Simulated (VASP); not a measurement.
A run of VASP 6.6.1 is set up as follows.

File INCAR:

```
SYSTEM = CoPtO2
PREC     = Accurate       ! precision mode
ENCUT    = 520            ! plane-wave cutoff, eV
EDIFF    = 1E-6           ! SCF threshold, eV
ISMEAR   = 0              ! smearing method
SIGMA    = 0.15           ! smearing width, eV
LREAL    = .FALSE.        ! projectors in reciprocal space
LASPH    = .TRUE.         ! aspherical terms in the spheres
NELM     = 60             ! most SCF steps
ALGO     = Normal         ! electronic algorithm
ISIF     = 2              ! what is computed and relaxed
LWAVE    = .FALSE.        ! write WAVECAR
LCHARG   = .TRUE.         ! write CHGCAR
GGA      = PS             ! functional
LELF     = .TRUE.         ! ELF
LVHAR    = .TRUE.       
NBANDS   = 24             ! bands
```

Contents of KPOINTS:

```
Automatic mesh
0
G
  18 18 18
  0 0 0
```

The input POSCAR:

```
CoPtO2
1.0
    1.4472443081      0.8355668909      5.9873562665
   -1.4472443081      0.8355668909      5.9873562665
    0.0000000000     -1.6711337818      5.9873562665
Co Pt O
1 1 2
Direct
    0.5000000000      0.5000000000      0.5000000000
    0.0000000000      0.0000000000      0.0000000000
    0.8877632707      0.8877632707      0.8877632707
    0.1122367293      0.1122367293      0.1122367293
```

Potentials or basis: VASP PAW PBE potentials, release 64 (Co, Pt, O).

Launch:

```console
$ cat potpaw_PBE.64/Co/POTCAR potpaw_PBE.64/Pt/POTCAR potpaw_PBE.64/O/POTCAR > POTCAR
$ mpirun -np 1 vasp_std > vasp.out
```

Problem. Predict the largest force.

Solution. 0.256 eV/Å.

Problem. Predict the band gap on the k mesh.

Solution. Zero (an odd number of electrons rules out a gap without spin polarisation).

Problem. What does it give for the pressure?

Solution. -16.2 GPa.

Forces in eV/Å, atoms in the order of the input:
```
Co   0.000  0.000  0.000
Pt   0.000  0.000  0.000
O    0.000  0.000 -0.256
O    0.000  0.000  0.256
```

Caveat: the cell differs from its parent crystal (strain +0.030 along x and y, +0.015 along z); the cell stands under tension; the PAW data sets were made with another functional, which shifts forces and pressure a little; spin-orbit coupling is left out, which moves the levels of the heavy elements; an odd number of electrons without spin polarisation forces a metal; a magnetic or distorted state may lie lower; the run has no spin polarisation; semilocal functionals often make such compounds metallic where correlation or magnetic order opens a gap, which also shifts bond lengths. Spin polarisation is off, so any magnetic state and its effect on volume and gap are missing.

Cost: the PBEsol single point behind this (4 atoms in its input) took 17 min of wall time on one MPI rank of Intel Xeon 6975P-C (Granite Rapids). The host was shared, so the time is rough.
